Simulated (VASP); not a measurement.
# In16P16F (a cell with a defect) in VASP: notebook

Runs on In16P16F (a cell with a defect). Level: PBE. Tasks: single point.

Everything below comes from runs of VASP 6.6.1. Logs are shortened: lines on timing, memory, paths and dates and some standing lists are left out, and cuts for length are marked.

## Step 1: The cell of the first run

The cell holds a defect, 33 atoms: a = 10.233 Å, b = 10.233 Å, c = 10.233 Å, α = 109.47°, β = 109.47°, γ = 109.47°.

## Step 2: Single point, PBE

File INCAR:

```
PREC     = Accurate       # precision mode
ENCUT    = 520            # plane-wave cutoff, eV
EDIFF    = 1E-6           # SCF threshold, eV
ISMEAR   = -1             # smearing method
SIGMA    = 0.01           # smearing width, eV
LREAL    = Auto         
LASPH    = T              # aspherical terms in the spheres
NELM     = 120            # most SCF steps
ALGO     = Normal         # electronic algorithm
ISIF     = 2              # what is computed and relaxed
LWAVE    = F              # write WAVECAR
LCHARG   = F              # write CHGCAR
GGA      = PE             # functional
NELECT   = 296.0        
NBANDS   = 170            # bands
GGA_COMPAT= F
```

File KPOINTS:

```
Automatic mesh
0
Gamma
  1 1 1
  0.25 0.25 0.25
```

File POSCAR:

```
In16P16F
1.0
   -5.9082634700      5.9082634700     -5.9082634700
    5.9082634700      5.9082634700      5.9082634700
    5.9082634700     -5.9082634700     -5.9082634700
In P F
16 16 1
Direct
   -0.0001164708     -0.0001926963      0.0021971186
   -0.0001378649      0.2525299687      0.7494181744
   -0.0001063877      0.5116049568      0.4997128671
   -0.0001410401      0.7500585862      0.2611790525
    0.2383673869     -0.0114393916      0.7381940899
    0.2495908237      0.2525405357      0.4997265195
    0.2526582182      0.5003737492      0.2500075534
    0.2496052648      0.7500831942      0.0021762297
    0.5023324643     -0.0002231021      0.4997141583
    0.4974058622      0.2475977130      0.2469504472
    0.4974005357      0.4973297561     -0.0027547243
    0.5023583569      0.7500710839      0.7494080331
    0.7501783054      0.0028368359      0.2500190108
    0.7471266893      0.2476139579     -0.0027326860
    0.7501629722      0.5003481302      0.7524688839
    0.7614320742      0.7500610147      0.4997232700
   -0.0001101370      0.0069614234      0.7566060159
   -0.0001137851      0.2545132814      0.4997238953
   -0.0001035384      0.4932030262      0.2428322210
   -0.0001114320      0.7500806326      0.0041160246
    0.2567349594      0.0069325986      0.4996919494
    0.2498864640      0.2500829502      0.2497337731
    0.2498615800      0.5000717577     -0.0002992934
    0.2567803526      0.7500814990      0.7565921491
    0.4998799002      0.0000725926      0.2497202848
    0.4954525028      0.2456586099     -0.0047142330
    0.4998815534      0.5000746412      0.7497178591
    0.5043342214      0.7500804742      0.4997083112
    0.7498714426      0.0000727697     -0.0002779845
    0.7498645185      0.2500631640      0.7497225344
    0.7429991916      0.4931686176      0.4997115721
    0.7429977204      0.7500721750      0.2428331206
   -0.0001366596      0.7500624254      0.4997069360
```

Potentials or basis: VASP PAW PBE potentials, release 64 (In_d, P, F).

On the command line:

```bash
cat potpaw_PBE.64/In_d/POTCAR potpaw_PBE.64/P/POTCAR potpaw_PBE.64/F/POTCAR > POTCAR
mpirun -np 1 vasp_std > vasp.out
```

OUTCAR:

```text
PREC = Accurate
   ENCUT = 520
   EDIFF = 1E-6
   ISMEAR = -1
   LREAL = Auto
   LASPH = T
   NELM = 120
   ISIF = 2
   GGA = PE
   NELECT = 296.0

 ion  position               nearest neighbor table
   1  1.000  1.000  0.002-  17 2.54  22 2.55  29 2.55  20 2.56
   2  1.000  0.253  0.749-  17 2.54  23 2.55  30 2.55  18 2.56
   3  1.000  0.512  0.500-  33 2.44  19 2.57  24 2.57  31 2.57  18 2.63  16 3.98   5 3.99   4 3.99

   4  1.000  0.750  0.261-  33 2.44  32 2.57  19 2.57  21 2.57  20 2.63  16 3.99   3 3.99   5 3.99

   5  0.238  0.989  0.738-  33 2.44  21 2.57  17 2.57  24 2.57  26 2.63  16 3.99   3 3.99   4 3.99

   6  0.250  0.253  0.500-  21 2.54  27 2.55  22 2.55  18 2.56
   7  0.253  0.500  0.250-  19 2.54  23 2.55  22 2.55  28 2.56
   8  0.250  0.750  0.002-  24 2.54  25 2.55  23 2.55  20 2.56
   9  0.502  1.000  0.500-  21 2.54  25 2.55  30 2.55  28 2.56
  10  0.497  0.248  0.247-  31 2.54  25 2.55  22 2.55  26 2.56
  11  0.497  0.497  0.997-  32 2.54  27 2.55  23 2.55  26 2.56
  12  0.502  0.750  0.749-  24 2.54  27 2.55  29 2.55  28 2.56
  13  0.750  0.003  0.250-  32 2.54  29 2.55  25 2.55  18 2.56
  14  0.747  0.248  0.997-  19 2.54  30 2.55  29 2.55  26 2.56
  15  0.750  0.500  0.752-  31 2.54  30 2.55  27 2.55  20 2.56
  16  0.761  0.750  0.500-  33 2.44  31 2.57  17 2.57  32 2.57  28 2.63   3 3.98   5 3.99   4 3.99

  17  1.000  0.007  0.757-   2 2.54   1 2.54   5 2.57  16 2.57
  18  1.000  0.255  0.500-   6 2.56  13 2.56   2 2.56   3 2.63
  19  1.000  0.493  0.243-  14 2.54   7 2.54   3 2.57   4 2.57
  20  1.000  0.750  0.004-   8 2.56   1 2.56  15 2.56   4 2.63
  21  0.257  0.007  0.500-   9 2.54   6 2.54   5 2.57   4 2.57
  22  0.250  0.250  0.250-   1 2.55   6 2.55  10 2.55   7 2.55
[... 9 lines left out ...]
  32  0.743  0.750  0.243-  11 2.54  13 2.54   4 2.57  16 2.57
  33  1.000  0.750  0.500-  16 2.44   3 2.44   5 2.44   4 2.44

  LATTYP: Found a body centered cubic cell.
 ALAT       =    11.8165269400

  Lattice vectors:

 A1 = (  -5.9082634700,   5.9082634700,  -5.9082634700)
 A2 = (   5.9082634700,   5.9082634700,   5.9082634700)
 A3 = (   5.9082634700,  -5.9082634700,  -5.9082634700)

Analysis of symmetry for initial positions (statically):
=====================================================================
 Subroutine PRICEL returns:
 Original cell was already a primitive cell.

 Routine SETGRP: Setting up the symmetry group for a
 body centered cubic supercell.

 Subroutine GETGRP returns: Found  1 space group operations
 (whereof  1 operations were pure point group operations)
 out of a pool of 48 trial point group operations.

The static configuration has the point symmetry C_1 .

Analysis of symmetry for dynamics (positions and initial velocities):
=====================================================================
 Subroutine PRICEL returns:
 Original cell was already a primitive cell.

 Routine SETGRP: Setting up the symmetry group for a
 body centered cubic supercell.

 Subroutine GETGRP returns: Found  1 space group operations
 (whereof  1 operations were pure point group operations)
 out of a pool of 48 trial point group operations.

The dynamic configuration has the point symmetry C_1 .

 Subroutine INISYM returns: Found  1 space group operations
 (whereof  1 operations are pure point group operations),
 and found     1 'primitive' translations

----------------------------------------------------------------------------------------

                                     Primitive cell

  volume of cell :     824.9727

  direct lattice vectors                    reciprocal lattice vectors
    -5.908263470  5.908263470 -5.908263470     0.000000000  0.084627235 -0.084627235
     5.908263470  5.908263470  5.908263470     0.084627235  0.084627235  0.000000000
     5.908263470 -5.908263470 -5.908263470     0.084627235  0.000000000 -0.084627235

  length of vectors
    10.233412515 10.233412515 10.233412515     0.119680983  0.119680983  0.119680983

  position of ions in fractional coordinates (direct lattice)
[... 49 lines left out ...]
   TEBEG  =    0.0;   TEEND  =   0.0 temperature during run
   PSTRESS=    0.0 pullay stress
   NELECT =     296.0000    total number of electrons
   NUPDOWN=      -1.0000    fix difference up-down
   EMIN   =  10.00;   EMAX   =-10.00  energy-range for DOS
   EFERMI =   0.00;   METHOD = LEGACY
   ISMEAR =    -1;   SIGMA  =   0.01  broadening in eV -4-tet -1-fermi 0-gaus
   EFERMI_NEDOS =   21; number of points for ismear=-14 and -15
   IALGO  =     38    algorithm
   IMIX   =      4    mixing-type and parameters
     AMIX     =   0.40;   BMIX     =  1.00
     AMIX_MAG =   1.60;   BMIX_MAG =  1.00
  volume/ion in A,a.u.               =      25.00       168.70
  Fermi-wavevector in a.u.,A,eV,Ry     =   1.163301  2.198321 18.412355  1.353270
  Thomas-Fermi vector in A             =   2.299853
   LORBIT       =      0    0 simple, 1 ext, 2 COOP (PROOUT), +10 PAW based schemes
   GGA     = PE    functional components
   LHFCALC =     F    Hartree Fock is set to
   AEXX    =    0.0000 exact exchange contribution
   IVDW    =     0    specifies the selected vdW correction
   LEPSILON=     F    determine dielectric tensor
   LRPA    =     F    only Hartree local field effects (RPA)
 non-spin polarized calculation
  energy-cutoff  :      520.00
  volume of cell :      824.97
 maximum number of plane-waves:     22108
 NGX is ok and might be reduce to    80
   NGX = 39   NGY = 39   NGZ = 39

 number of electron     295.9999953 magnetization

 Free energy of the ion-electron system (eV)
  ---------------------------------------------------
  ext. energy  EPLUGINS =         0.00000000
  ---------------------------------------------------
  free energy    TOTEN  =      -131.72203740 eV

  energy without entropy =     -131.72203740  energy(sigma->0) =     -131.72203740

 E-fermi :   4.8766     XC(G=0):  -9.2478

 val. band max:        4.5712822021   @ k =   0.2500   0.2500   0.2500
 cond. band min:       6.7676120846   @ k =   0.2500   0.2500   0.2500
 fundamental gap:      2.1963298825
 Fermi energy:         4.8766300086

 k-point     1 :       0.2500    0.2500    0.2500
  band No.  band energies     occupation
      1     -17.7424      2.00000
      2      -9.3368      2.00000
      3      -9.3368      2.00000
      4      -9.3368      2.00000
      5      -9.3254      2.00000
      6      -9.3254      2.00000
[... 152 lines left out ...]
    159       7.5812      0.00000
    160       7.5812      0.00000
 [bands above 160 left out]

------------------------ aborting loop because EDIFF is reached ----------------------------------------

  FORCE on cell =-STRESS in cart. coord.  units (eV):
  Direction    XX          YY          ZZ          XY          YZ          ZX
  --------------------------------------------------------------------------------------
  -------------------------------------------------------------------------------------
  Total       21.8857631     21.8717843     21.8413986      0.0147816     -0.0172845      0.0161545
  in kB       42.5042858     42.4771376     42.4181256      0.0287074     -0.0335681      0.0313736
  external PRESSURE =      42.4665163 kB  Pullay stress =       0.0000000 kB

 VOLUME and BASIS-vectors are now :
 -----------------------------------------------------------------------------
  energy-cutoff  :      520.00
  volume of cell :      824.97
      direct lattice vectors                 reciprocal lattice vectors
    -5.908263470  5.908263470 -5.908263470     0.000000000  0.084627235 -0.084627235
     5.908263470  5.908263470  5.908263470     0.084627235  0.084627235  0.000000000
     5.908263470 -5.908263470 -5.908263470     0.084627235  0.000000000 -0.084627235

 POSITION                                       TOTAL-FORCE (eV/Angst)
 -----------------------------------------------------------------------------------
      0.01253     11.80172     -0.01343         0.000011      0.004498      0.002463
      0.01232      2.97170     -8.84320         0.001601     -0.003201     -0.002755
      0.06750      5.97790     -5.83737         0.002758     -0.002450     -0.000676
      0.06723      8.79586     -3.01900         0.004844     -0.003761     -0.002904
      8.79378      2.88757      0.07089        -0.001228     -0.005878      0.001335
      2.96994      0.01421     -2.93509        -0.001862     -0.002631     -0.004511
[... 25 lines left out ...]
      1.47652      7.38673     -1.39292        -0.000239     -0.000002      0.001840
      1.47651      7.38662     -4.42829         0.001263     -0.001865     -0.003837
 -----------------------------------------------------------------------------------
    total drift:                               -0.001437      0.013428     -0.027034

  FREE ENERGIE OF THE ION-ELECTRON SYSTEM (eV)
  ---------------------------------------------------
  free  energy   TOTEN  =      -131.7220373956 eV

  energy  without entropy=     -131.7220373956  energy(sigma->0) =     -131.72203740
```

It took 19 min on 1 thread of Intel Xeon 8259CL, shared host; peak memory 0.98 GiB.

Results:

```
Free energy   : -131.7220 eV
Largest force : 0.009 eV/Å
```

Forces on the atoms (eV/Å):
```
In   0.000  0.004  0.002
In   0.002 -0.003 -0.003
In   0.003 -0.002 -0.001
In   0.005 -0.004 -0.003
In  -0.001 -0.006  0.001
In  -0.002 -0.003 -0.005
In  -0.001  0.000  0.001
In  -0.003  0.007 -0.001
In   0.000  0.001  0.002
In   0.001 -0.002 -0.001
In   0.003  0.004 -0.001
In   0.002 -0.002 -0.002
In  -0.003  0.000 -0.003
In   0.000  0.005 -0.001
In  -0.002  0.003  0.002
In  -0.002  0.001 -0.009
P    0.002  0.000  0.000
P    0.001  0.001  0.002
P   -0.002  0.000  0.001
P    0.000 -0.002  0.000
P    0.000  0.002  0.000
P    0.000  0.001  0.003
P    0.000  0.000  0.002
P    0.001 -0.001  0.001
P    0.000  0.001  0.002
P    0.000 -0.001  0.002
P    0.000  0.001  0.003
P   -0.001  0.000  0.001
P   -0.001  0.001  0.002
P   -0.001  0.001  0.002
P    0.001 -0.001  0.000
P    0.000  0.000  0.002
F    0.001 -0.002 -0.004
```

Caveat: the k points lie up to 0.75 Å⁻¹ apart; the cell carries a net charge on a neutralising background, which shifts energy and pressure; the cell is charged against a uniform background, so pressure and absolute levels hang on convention; spin-orbit coupling is left out, which moves the levels of the heavy elements.

## Step 3: Single point, PBE

File INCAR:

```
PREC = Accurate
ENCUT = 520
EDIFF = 1E-6
ISMEAR = -1
SIGMA = 0.01
LREAL = Auto
LASPH = T
NELM = 120
ALGO = Normal
ISIF = 2
LWAVE = F
LCHARG = F
GGA = PE
NBANDS = 170
NELECT = 296.0
GGA_COMPAT = F
```

KPOINTS is that of step 2.

File POSCAR:

```
In16P16F
1.0
   -5.9082634700      5.9082634700     -5.9082634700
    5.9082634700      5.9082634700      5.9082634700
    5.9082634700     -5.9082634700     -5.9082634700
In P F
16 16 1
Direct
   -0.0000346721      0.0022233960      0.0002796345
   -0.0000506175      0.2612543439      0.7505714502
   -0.0000339060      0.4997086422      0.5120205143
   -0.0000553557      0.7495006407      0.2530220064
    0.2496720636      0.0021775078      0.7505235021
    0.2527529409      0.2500550072      0.5008770628
    0.2496871558      0.4997810645      0.2530644552
    0.2384296491      0.7382192456     -0.0109933416
    0.4975018957     -0.0027084989      0.4978120527
    0.4974554982      0.2469614136      0.2480416960
    0.5024155774      0.4997560361      0.0002837611
    0.5024539803      0.7494578204      0.7505449059
    0.7471942454     -0.0027157583      0.2480842773
    0.7502527054      0.2500607636      0.0033408503
    0.7614933594      0.4997548657      0.7505235314
    0.7502734875      0.7524861350      0.5008372947
   -0.0000221175      0.0041690392      0.7505515406
   -0.0000271132      0.2428489904      0.4936912566
   -0.0000327784      0.4997885343      0.2549818722
   -0.0000426955      0.7566352077      0.0074315953
    0.2499629951     -0.0002505162      0.5005497692
    0.2499589556      0.2497686678      0.2505778757
    0.2568276617      0.4997526443      0.0074552947
    0.2568454545      0.7565859399      0.7505126094
    0.4955124461     -0.0046970794      0.2461148897
    0.4999319116      0.2497357610      0.0005251734
    0.5044250702      0.4997610723      0.7505850184
    0.5000104104      0.7497751265      0.5005702832
    0.7499622518     -0.0002349240      0.0005627857
    0.7430771757      0.2428859782      0.7505777145
    0.7430767061      0.4996984550      0.4936118242
    0.7499451708      0.7497620900      0.2505584672
   -0.0000436743      0.4997655418      0.7505455847
```

Potentials or basis: VASP PAW PBE potentials, release 64 (In_d, P, F).

On the command line:

```bash
cat potpaw_PBE.64/In_d/POTCAR potpaw_PBE.64/P/POTCAR potpaw_PBE.64/F/POTCAR > POTCAR
mpirun -np 1 vasp_std > vasp.out
```

Wall time 16 min (1 thread of Intel Xeon 8259CL, shared host); peak memory 0.98 GiB.

It converged, with:

| Item | Value |
| --- | --- |
| Free energy | -131.7221 eV |
| Largest force | 0.012 eV/Å |

Forces on the atoms (eV/Å):
```
In  -0.005 -0.003 -0.001
In  -0.006  0.003  0.005
In   0.012  0.000 -0.001
In   0.002 -0.001 -0.003
In   0.002 -0.002 -0.007
In   0.000 -0.004  0.001
In  -0.004 -0.006  0.003
In  -0.003  0.003  0.004
In   0.001 -0.001 -0.001
In   0.009  0.001 -0.003
In   0.002 -0.002 -0.001
In   0.007 -0.004  0.001
In   0.000  0.001 -0.006
In  -0.002  0.005 -0.007
In  -0.004  0.004  0.001
In   0.001 -0.005 -0.002
P    0.000 -0.001  0.000
P   -0.003  0.000  0.001
P    0.001 -0.001  0.000
P    0.000  0.001  0.001
P   -0.001  0.001  0.001
P   -0.001  0.001  0.001
P   -0.001  0.001  0.000
P    0.000  0.000  0.003
P   -0.001  0.001  0.001
P    0.000  0.001  0.000
P   -0.001  0.001  0.002
P    0.000  0.000  0.002
P   -0.001  0.001  0.001
P   -0.001 -0.001  0.001
P    0.000  0.002  0.001
P   -0.001  0.001  0.001
F   -0.003  0.004  0.004
```

Levels at points of the mesh, in eV from the Fermi level:
```tsv
k point	band 146	band 147	band 148	band 149	band 150	band 151
(0.25, 0.25, 0.25)	-0.31	-0.31	-0.31	1.89	1.89	1.89
```

Caveat: the k points lie up to 0.75 Å⁻¹ apart; the cell carries a net charge on a neutralising background, which shifts energy and pressure; the cell is charged against a uniform background, so pressure and absolute levels hang on convention; spin-orbit coupling is left out, which moves the levels of the heavy elements.

## Step 4: Single point, PBE

File INCAR:

```
SYSTEM = In16P16F
PREC = Accurate
ENCUT = 520
EDIFF = 1E-6
ISMEAR = -1
SIGMA = 0.01
LREAL = Auto
LASPH = .TRUE.
NELM = 120
ALGO = Normal
ISIF = 2
LWAVE = .FALSE.
LCHARG = .FALSE.
GGA = PE
NBANDS = 170
NELECT = 296.0
GGA_COMPAT = .FALSE.
```

KPOINTS is that of step 3.

File POSCAR:

```
In16P16F
1.0
   -5.9082634700      5.9082634700     -5.9082634700
    5.9082634700      5.9082634700      5.9082634700
    5.9082634700     -5.9082634700     -5.9082634700
In P F
16 16 1
Direct
   -0.0001164471     -0.0001926962      0.0021971769
   -0.0001378578      0.2525299536      0.7494181704
   -0.0001063764      0.5116049776      0.4997129046
   -0.0001409890      0.7500586293      0.2611791109
    0.2383673320     -0.0114394018      0.7381940603
    0.2495907651      0.2525405320      0.4997265296
    0.2526582485      0.5003737587      0.2500075543
    0.2496052364      0.7500831712      0.0021761893
    0.5023324561     -0.0002231620      0.4997141741
    0.4974058816      0.2475977091      0.2469504800
    0.4974005501      0.4973297171     -0.0027547011
    0.5023583520      0.7500710695      0.7494080151
    0.7501782922      0.0028368742      0.2500189789
    0.7471266341      0.2476139575     -0.0027326980
    0.7501629747      0.5003482013      0.7524688976
    0.7614321065      0.7500610835      0.4997233138
   -0.0001101847      0.0069613517      0.7566059846
   -0.0001137390      0.2545132775      0.4997239062
   -0.0001034991      0.4932030392      0.2428322649
   -0.0001114541      0.7500806324      0.0041160148
    0.2567349963      0.0069326631      0.4996920017
    0.2498864527      0.2500829571      0.2497337851
    0.2498615723      0.5000717241     -0.0002993265
    0.2567803565      0.7500814787      0.7565921904
    0.4998798742      0.0000726102      0.2497202448
    0.4954525158      0.2456586453     -0.0047142447
    0.4998815667      0.5000746014      0.7497178355
    0.5043342287      0.7500804632      0.4997083348
    0.7498714339      0.0000727794     -0.0002779158
    0.7498644944      0.2500631543      0.7497224899
    0.7429991947      0.4931686806      0.4997115506
    0.7429976714      0.7500721697      0.2428331112
   -0.0001366730      0.7500624376      0.4997068961
```

On the command line:

```bash
cat potpaw_PBE.64/In_d/POTCAR potpaw_PBE.64/P/POTCAR potpaw_PBE.64/F/POTCAR > POTCAR
mpirun -np 1 vasp_std > vasp.out
```

Run time: 16 min. Hardware: 1 thread of Intel Xeon 8259CL, shared host; peak memory 0.98 GiB.

Results (log left out):

- Free energy: -131.7220 eV
- Largest force: 0.009 eV/Å

Forces in eV/Å, atoms in the order of the input:
```
In   0.000  0.004  0.002
In   0.002 -0.003 -0.003
In   0.003 -0.002 -0.001
In   0.005 -0.004 -0.003
In  -0.001 -0.006  0.001
In  -0.002 -0.003 -0.005
In  -0.001  0.000  0.001
In  -0.003  0.007 -0.001
In   0.000  0.001  0.002
In   0.001 -0.002 -0.001
In   0.003  0.004 -0.001
In   0.002 -0.002 -0.002
In  -0.003  0.000 -0.003
In   0.000  0.005 -0.001
In  -0.002  0.003  0.002
In  -0.002  0.001 -0.009
P    0.002  0.000  0.000
P    0.001  0.001  0.002
P   -0.002  0.000  0.001
P    0.000 -0.002  0.000
P    0.000  0.002  0.000
P    0.000  0.001  0.003
P    0.000  0.000  0.002
P    0.001 -0.001  0.001
P    0.000  0.001  0.002
P    0.000 -0.001  0.002
P    0.000  0.001  0.003
P   -0.001  0.000  0.001
P   -0.001  0.001  0.002
P   -0.001  0.001  0.002
P    0.001 -0.001  0.000
P    0.000  0.000  0.002
F    0.001 -0.002 -0.004
```

Levels at points of the mesh, in eV from the Fermi level:
```tsv
k point	band 144	band 145	band 146	band 147	band 148	band 149	band 150	band 151	band 152	band 153
(0.25, 0.25, 0.25)	-0.41	-0.41	-0.31	-0.31	-0.31	1.89	1.89	1.89	1.94	2.63
```

Caveat: the k points lie up to 0.75 Å⁻¹ apart; the cell carries a net charge on a neutralising background, which shifts energy and pressure; the cell is charged against a uniform background, so pressure and absolute levels hang on convention; spin-orbit coupling is left out, which moves the levels of the heavy elements.
